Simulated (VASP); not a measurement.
# ZnGa4O2 (P-3m1) in VASP: further runs, part 2 of 2

VASP 6.6.1. The steps go on from the part before.

### 3 Relaxation of cell and atoms, PBE

This run uses another cell than the first one, of 14.55 Å³/atom.

The input, INCAR:

```
SYSTEM = ZnGa4O2
PREC = Accurate
ENCUT = 600
EDIFF = 1E-6
ISMEAR = 0
SIGMA = 0.2
LREAL = .False.
LASPH = .True.
NELM = 100
ALGO = Normal
ISIF = 3
LWAVE = .False.
LCHARG = .False.
GGA = PE
IBRION = 2
NSW = 36
EDIFFG = -0.08
```

The input, KPOINTS:

```
Automatic mesh
0
Gamma
  5 5 2
  0 0 0
```

The input, POSCAR:

```
ZnGa4O2
1.0
    3.5000000000      0.0000000000      0.0000000000
   -1.7500000000      3.0310889100      0.0000000000
    0.0000000000      0.0000000000      9.6000000000
Zn Ga O
1 4 2
Direct
    0.0000000000      0.0000000000      0.0000000000
    0.6666666700      0.3333333300      0.8200000000
    0.3333333300      0.6666666700      0.5900000000
    0.3333333300      0.6666666700      0.1800000000
    0.6666666700      0.3333333300      0.4100000000
    0.0000000000      0.0000000000      0.7050000000
    0.0000000000      0.0000000000      0.2950000000
```

Potentials or basis: VASP PAW PBE potentials, release 64 (Zn, Ga_d, O).

On the command line:

```console
cat potpaw_PBE.64/Zn/POTCAR potpaw_PBE.64/Ga_d/POTCAR potpaw_PBE.64/O/POTCAR > POTCAR
mpirun -np 1 vasp_std > vasp.out
```

OUTCAR:

```text
SYSTEM = ZnGa4O2
   PREC = Accurate
   ENCUT = 600
   EDIFF = 1E-6
   ISMEAR = 0
   LREAL = .False.
   LASPH = .True.
   NELM = 100
   ISIF = 3
   GGA = PE
   IBRION = 2
   NSW = 36
   EDIFFG = -0.08

 ion  position               nearest neighbor table
   1  0.000  0.000  0.000-   2 2.66   4 2.66   4 2.66   2 2.66   2 2.66   4 2.66
   2  0.667  0.333  0.820-   6 2.30   6 2.30   6 2.30   1 2.66   1 2.66   1 2.66
   3  0.333  0.667  0.590-   6 2.30   6 2.30   6 2.30   5 2.66   5 2.66   5 2.66
   4  0.333  0.667  0.180-   7 2.30   7 2.30   7 2.30   1 2.66   1 2.66   1 2.66
   5  0.667  0.333  0.410-   7 2.30   7 2.30   7 2.30   3 2.66   3 2.66   3 2.66
   6  0.000  0.000  0.705-   3 2.30   2 2.30   3 2.30   2 2.30   3 2.30   2 2.30
   7  0.000  0.000  0.295-   5 2.30   4 2.30   5 2.30   4 2.30   5 2.30   4 2.30

  LATTYP: Found a hexagonal cell.
 ALAT       =     3.5000000000
 C/A-ratio  =     2.7428571429

  Lattice vectors:

 A1 = (   3.5000000000,   0.0000000000,   0.0000000000)
 A2 = (  -1.7500000000,   3.0310889100,   0.0000000000)
 A3 = (   0.0000000000,   0.0000000000,   9.6000000000)

Analysis of symmetry for initial positions (statically):
=====================================================================
 Subroutine PRICEL returns:
 Original cell was already a primitive cell.

 Routine SETGRP: Setting up the symmetry group for a
 hexagonal supercell.

 Subroutine GETGRP returns: Found 12 space group operations
 (whereof 12 operations were pure point group operations)
 out of a pool of 24 trial point group operations.

The static configuration has the point symmetry D_3d.

Analysis of symmetry for dynamics (positions and initial velocities):
=====================================================================
 Subroutine PRICEL returns:
 Original cell was already a primitive cell.

 Routine SETGRP: Setting up the symmetry group for a
 hexagonal supercell.

 Subroutine GETGRP returns: Found 12 space group operations
 (whereof 12 operations were pure point group operations)
 out of a pool of 24 trial point group operations.

The dynamic configuration has the point symmetry D_3d.

 Subroutine INISYM returns: Found 12 space group operations
 (whereof 12 operations are pure point group operations),
 and found     1 'primitive' translations

----------------------------------------------------------------------------------------

                                     Primitive cell

  volume of cell :     101.8446

  direct lattice vectors                    reciprocal lattice vectors
     3.500000000  0.000000000  0.000000000     0.285714286  0.164957220  0.000000000
    -1.750000000  3.031088910  0.000000000     0.000000000  0.329914440  0.000000000
     0.000000000  0.000000000  9.600000000     0.000000000  0.000000000  0.104166667

  length of vectors
     3.500000000  3.499999997  9.600000000     0.329914440  0.329914440  0.104166667

  position of ions in fractional coordinates (direct lattice)
     0.000000000  0.000000000  0.000000000
     0.666666670  0.333333330  0.820000000
     0.333333330  0.666666670  0.590000000
     0.333333330  0.666666670  0.180000000
     0.666666670  0.333333330  0.410000000
     0.000000000  0.000000000  0.705000000
     0.000000000  0.000000000  0.295000000

  ion indices of the primitive-cell ions
   primitive index   ion index
                 1           1
                 2           2
                 3           3
                 4           4
                 5           5
                 6           6
[... 48 lines left out ...]
 SYSTEM =  ZnGa4O2
   PREC   = accura    normal or accurate (medium, high low for compatibility)
   ISTART =      0    job   : 0-new  1-cont  2-samecut
   ICHARG =      2    charge: 1-file 2-atom 10-const
   ISPIN  =      1    spin polarized calculation?
   LNONCOLLINEAR =      F non collinear calculations
   LSORBIT =      F    spin-orbit coupling
   LASPH  =      T    aspherical Exc in radial PAW
   ENCUT  =  600.0 eV  44.10 Ry    6.64 a.u.   6.99  6.99 19.17*2*pi/ulx,y,z
   NELM   =    100;   NELMIN=  2; NELMDL= -5     # of ELM steps
   EDIFF  = 0.1E-05   stopping-criterion for ELM
   LREAL  =      F    real-space projection
   EDIFFG = -.8E-01   stopping-criterion for IOM
   NSW    =     36    number of steps for IOM
   IBRION =      2    ionic relax: 0-MD 1-quasi-New 2-CG
   NFREE  =      1    steps in history (QN), initial steepest desc. (CG)
   ISIF   =      3    stress and relaxation
   ISYM   =      2    0-nonsym 1-usesym 2-fastsym
   POTIM  = 0.5000    time-step for ionic-motion
   TEBEG  =    0.0;   TEEND  =   0.0 temperature during run
   PSTRESS=    0.0 pullay stress
   NELECT =      76.0000    total number of electrons
   NUPDOWN=      -1.0000    fix difference up-down
   EMIN   =  10.00;   EMAX   =-10.00  energy-range for DOS
   EFERMI =   0.00;   METHOD = LEGACY
   ISMEAR =     0;   SIGMA  =   0.20  broadening in eV -4-tet -1-fermi 0-gaus
   EFERMI_NEDOS =   21; number of points for ismear=-14 and -15
   IALGO  =     38    algorithm
   IMIX   =      4    mixing-type and parameters
     AMIX     =   0.40;   BMIX     =  1.00
     AMIX_MAG =   1.60;   BMIX_MAG =  1.00
  volume/ion in A,a.u.               =      14.55        98.18
  Fermi-wavevector in a.u.,A,eV,Ry     =   1.484910  2.806072 30.000259  2.204957
  Thomas-Fermi vector in A             =   2.598387
   LORBIT       =      0    0 simple, 1 ext, 2 COOP (PROOUT), +10 PAW based schemes
   GGA     = PE    functional components
   LHFCALC =     F    Hartree Fock is set to
   AEXX    =    0.0000 exact exchange contribution
   IVDW    =     0    specifies the selected vdW correction
   LEPSILON=     F    determine dielectric tensor
   LRPA    =     F    only Hartree local field effects (RPA)
 conjugate gradient relaxation of ions
 non-spin polarized calculation
 Gauss-broadening in eV      SIGMA  =   0.20
  energy-cutoff  :      600.00
  volume of cell :      101.84
 maximum number of plane-waves:      3429
 NGX is ok and might be reduce to    28
   NGX = 13   NGY = 13   NGZ = 39

--------------------------------------- Ionic step        1  -------------------------------------------

 number of electron      75.9999982 magnetization

 Free energy of the ion-electron system (eV)
  ---------------------------------------------------
  ext. energy  EPLUGINS =         0.00000000
  ---------------------------------------------------
  free energy    TOTEN  =       -24.63286239 eV

  energy without entropy =      -24.55943154  energy(sigma->0) =      -24.59614697

------------------------ aborting loop because EDIFF is reached ----------------------------------------

  FORCE on cell =-STRESS in cart. coord.  units (eV):
  Direction    XX          YY          ZZ          XY          YZ          ZX
  --------------------------------------------------------------------------------------
  -------------------------------------------------------------------------------------
  Total        2.0105319      2.0105319     10.2343283      0.0000000      0.0000000     -0.0000000
  in kB       31.6288640     31.6288639    161.0022607      0.0000000      0.0000000     -0.0000000
  external PRESSURE =      74.7533295 kB  Pullay stress =       0.0000000 kB
[... 104 lines left out ...]
  FREE ENERGIE OF THE ION-ELECTRON SYSTEM (eV)
  ---------------------------------------------------
  free  energy   TOTEN  =       -25.1870493142 eV

  energy  without entropy=      -25.1320355365  energy(sigma->0) =      -25.15954243

 E-fermi :   4.1816     XC(G=0): -10.6162

 val. band max:        4.1175723292   @ k =   0.4000   0.2000   0.0000
 cond. band min:       4.1840022366   @ k =   0.2000   0.2000   0.5000
 fundamental gap:      0.0664299074
 Fermi energy:         4.1816307008

 k-point     1 :       0.0000    0.0000    0.0000
  band No.  band energies     occupation
      1     -14.3759      2.00000
      2     -14.3434      2.00000
      3     -10.7371      2.00000
      4     -10.7371      2.00000
      5     -10.7283      2.00000
      6     -10.7247      2.00000
[... 469 lines left out ...]
     44       6.9981      0.00000
     45       7.5858      0.00000

[... ionic steps 4 to 13 ...]

--------------------------------------- Ionic step       14  -------------------------------------------

 number of electron      76.0000047 magnetization

------------------------ aborting loop because EDIFF is reached ----------------------------------------
[... 77 lines left out ...]
--------------------------------------- Ionic step       16  -------------------------------------------

 number of electron      76.0000032 magnetization

 Free energy of the ion-electron system (eV)
  ---------------------------------------------------
  ext. energy  EPLUGINS =         0.00000000
  ---------------------------------------------------
  free energy    TOTEN  =       -27.26882969 eV

  energy without entropy =      -27.22957904  energy(sigma->0) =      -27.24920436

 E-fermi :   4.9632     XC(G=0): -10.9871

 val. band max:        4.9520391170   @ k =   0.4000   0.2000   0.5000
 cond. band min:       5.2294049561   @ k =   0.0000   0.0000   0.5000
 fundamental gap:      0.2773658392
 Fermi energy:         4.9632283314

 k-point     1 :       0.0000    0.0000    0.0000
  band No.  band energies     occupation
      1     -15.4527      2.00000
      2     -15.3655      2.00000
      3     -10.3803      2.00000
      4     -10.3803      2.00000
      5     -10.3319      2.00000
      6     -10.3319      2.00000
[... 503 lines left out ...]
  FREE ENERGIE OF THE ION-ELECTRON SYSTEM (eV)
  ---------------------------------------------------
  free  energy   TOTEN  =       -27.2688296877 eV

  energy  without entropy=      -27.2295790370  energy(sigma->0) =      -27.24920436

 reached required accuracy - stopping structural energy minimisation
```

Wall time 6.7 min (1 thread of Intel Xeon 6975P-C (Granite Rapids), shared host); peak memory 0.27 GiB.

What came out:

* Free energy: -27.2688 eV
* Relaxed volume: 15.22 Å³/atom
* Relaxed cell: a = 3.018 Å, b = 3.018 Å, c = 13.515 Å, α = 90.00°, β = 90.00°, γ = 120.00°
* Space group after relaxing (to 0.1 Å): P-3m1 (No. 164)
* Energy gained by relaxing: 376.6 meV/atom
* Ionic steps: 16
* Pressure after relaxing: -0.1 GPa
* Largest force after relaxing: 0.076 eV/Å
* Band gap on the k mesh: zero (bands 38 and 39 overlap by 1.94 eV)

Forces on the atoms (eV/Å):
```
Zn   0.000  0.000  0.000
Ga   0.000  0.000 -0.056
Ga   0.000  0.000  0.013
Ga   0.000  0.000  0.056
Ga   0.000  0.000 -0.013
O    0.000  0.000 -0.076
O    0.000  0.000  0.076
```

The path:
| step | energy change (eV) | largest force (eV/Å) | pressure (GPa) | volume (Å³) |
| --- | --- | --- | --- | --- |
| 1 | 0.0000 | 0.5686 | 7.48 | 101.84 |
| 2 | -0.5143 | 0.3560 | -0.62 | 112.07 |
| 3 | -0.5542 | 0.3805 | -3.85 | 118.15 |
| 4 | -0.8698 | 0.3759 | -4.23 | 116.52 |
| 5 | -1.3965 | 1.0573 | -4.96 | 111.82 |
| 6 | -1.1473 | 1.3481 | 1.34 | 98.12 |
| 7 | -1.6361 | 1.3892 | -4.74 | 109.04 |
| 8 | -1.7115 | 1.5275 | -4.21 | 106.18 |
| 9 | -1.9334 | 0.8613 | 4.21 | 97.98 |
| 10 | -1.9477 | 1.0515 | 2.28 | 99.35 |
| 11 | -2.1786 | 0.7975 | 2.08 | 100.57 |
| 12 | -2.4728 | 1.0479 | 2.81 | 104.24 |
| 13 | -2.5657 | 0.1624 | -2.37 | 110.21 |
| 14 | -2.5699 | 0.3019 | -1.63 | 109.14 |
| 15 | -2.6294 | 0.0973 | -0.66 | 107.37 |
| 16 | -2.6360 | 0.0756 | -0.15 | 106.57 |

Final structure:
```
Zn Ga O
1.0
     3.01756    0.00000    0.00000
    -1.50878    2.61328    0.00000
     0.00000    0.00000   13.51478
Zn Ga O
1 4 2
Direct
  0.00000 0.00000 0.00000
  0.66667 0.33333 0.83690
  0.33333 0.66667 0.58396
  0.33333 0.66667 0.16310
  0.66667 0.33333 0.41604
  0.00000 0.00000 0.64996
  0.00000 0.00000 0.35004
```

Caveat: the k points lie up to 0.48 Å⁻¹ apart in the final cell, too coarse for converged energies and pressures of a metal; a cell axis changed by over 15 % at a fixed basis, so the end point is rough; the relaxation stopped at a loose force limit of 0.08 eV/Å, so its end isn't a converged minimum.

The gap in the log of VASP goes by the Fermi energy; the results here count the filled bands.